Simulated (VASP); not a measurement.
Li: relaxation of cell and atoms with PBE

Crystal: Li.

```xyz
2
Lattice="3.5100 0.0000 0.0000 0.0000 3.5100 0.0000 0.0000 0.0000 3.5100" Properties=species:S:1:pos:R:3 pbc="T T T"
Li    0.0000    0.0000    0.0000
Li    1.7550    1.7550    1.7550
```

```yaml
Program: VASP 6.6.1
Task: relaxation of cell and atoms
Functional: PBE
Potentials_or_basis: VASP PAW PBE potentials, release 64 (Li_sv)
Cutoff: 750 eV
k_mesh: 6 × 6 × 6
Occupations: gaussian, width 0.05 eV
Spin: no spin polarisation
Dipole_correction: no
Further_INCAR_settings: ALGO = Normal; EDIFF = 1e-07; IBRION = 2; EDIFFG = -0.01; NSW = 50; ISIF = 3
```

The relaxed volume is 20.19 Å³/atom, the relaxed cell is a = 3.431 Å, b = 3.431 Å, c = 3.431 Å, α = 90.00°, β = 90.00°, γ = 90.00° and the space group after relaxing (to 0.1 Å) is Im-3m (No. 229). The energy gained by relaxing is 4.7 meV/atom and the ionic steps are 3. The pressure after relaxing is -0.1 GPa and the band gap on the k mesh is zero (bands 3 and 4 overlap by 4.54 eV).

Step by step:
| step | energy change (eV) | largest force (eV/Å) | pressure (GPa) | volume (Å³) |
| --- | --- | --- | --- | --- |
| 1 | 0.0000 | 0.0000 | -0.95 | 43.24 |
| 2 | -0.0042 | 0.0000 | -0.73 | 42.45 |
| 3 | -0.0094 | 0.0000 | -0.07 | 40.39 |

Final structure:
```yaml
crystal:
  lattice:
    - [3.43100, 0.00000, 0.00000]
    - [0.00000, 3.43100, 0.00000]
    - [0.00000, 0.00000, 3.43100]
  atoms:
    - { symbol: Li, position: [0.00000, 0.00000, 0.00000] }
    - { symbol: Li, position: [0.50000, 0.50000, 0.50000] }
```

Levels at points of the mesh, in eV from the Fermi level:
| k point | band 1 | band 2 | band 3 | band 4 | band 5 | band 6 | band 7 |
| --- | --- | --- | --- | --- | --- | --- | --- |
| (0.00, 0.00, 0.00) | -46.52 | -46.49 | -3.58 | 5.53 | 5.53 | 5.53 | 7.78 |
| (0.50, 0.00, 0.00) | -46.50 | -46.50 | -1.16 | -1.16 | 8.56 | 8.56 | 8.56 |
| (0.50, 0.50, 0.00) | -46.50 | -46.50 | 0.24 | 0.24 | 3.25 | 3.25 | 10.38 |
| (0.50, 0.50, 0.50) | -46.50 | -46.50 | 3.38 | 3.38 | 3.38 | 3.38 | 3.38 |

Run time: 14 s on 1 thread of Intel Xeon 8481C (shared host), peak memory 0.17 GiB.
